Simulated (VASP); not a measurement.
Wanted: the native input for a VASP 6.6.1 run.

```yaml
Task: single point
Functional: LDA
Potentials_or_basis: VASP PAW LDA potentials, release 64 (Ir_sv_GW)
Cutoff: 560 eV
k_mesh: 21 × 21 × 12
Occupations: gaussian, width 0.15 eV
Spin: collinear spin
Starting_moments: "[0.8, 0.8] μB"
Fixed_moment: 1.6 μB
Dipole_correction: no
Further_INCAR_settings: ALGO = Normal; EDIFF = 1e-06; NBANDS = 28
```

The structure of Ir lies in POSCAR:

```
Ir
1.0
    2.7052421934      0.0000000000      0.0000000000
   -1.3526210967      2.3428084629      0.0000000000
    0.0000000000      0.0000000000      4.3862377053
Ir
2
Direct
    0.6666666667      0.3333333333      0.7500000000
    0.3333333333      0.6666666667      0.2500000000
```

This isn't the form of Ir at room conditions, which is fcc.

The input as run:

INCAR

```
PREC = Accurate
ENCUT = 560
EDIFF = 1E-6
ISMEAR = 0
SIGMA = 0.15
LREAL = False
LASPH = True
NELM = 200
ALGO = Normal
ISIF = 2
LWAVE = False
LCHARG = True
ISPIN = 2
MAGMOM = 0.8 0.8
LORBIT = 11
NUPDOWN = 1.6
LMAXMIX = 4
LELF = True
LVHAR = True
NBANDS = 28
GGA_COMPAT = False
```

KPOINTS

```
regular mesh
0
Gamma
  21 21 12
```

Potentials or basis: VASP PAW LDA potentials, release 64 (Ir_sv_GW).

Launch:

```console
$ cat potpaw_LDA.64/Ir_sv_GW/POTCAR > POTCAR
$ mpirun -np 1 vasp_std > vasp.out
```

It gave:

```json
{
 "Pressure": "5.4 GPa",
 "Net moment": "1.60 μB per cell",
 "Site moments": "Ir +0.79 μB",
 "Valence electrons inside the program's atomic spheres": "Ir 16.37"
}
```

Caveat: the cell stands under pressure; the total moment is fixed, so each spin has its own Fermi level and the state may be an excited one.

Wall time 9.2 min on 1 thread of Intel(R) Xeon(R) Platinum 8375C CPU @ 2.90GHz (Ice Lake), on a shared host, peak memory 0.47 GiB.
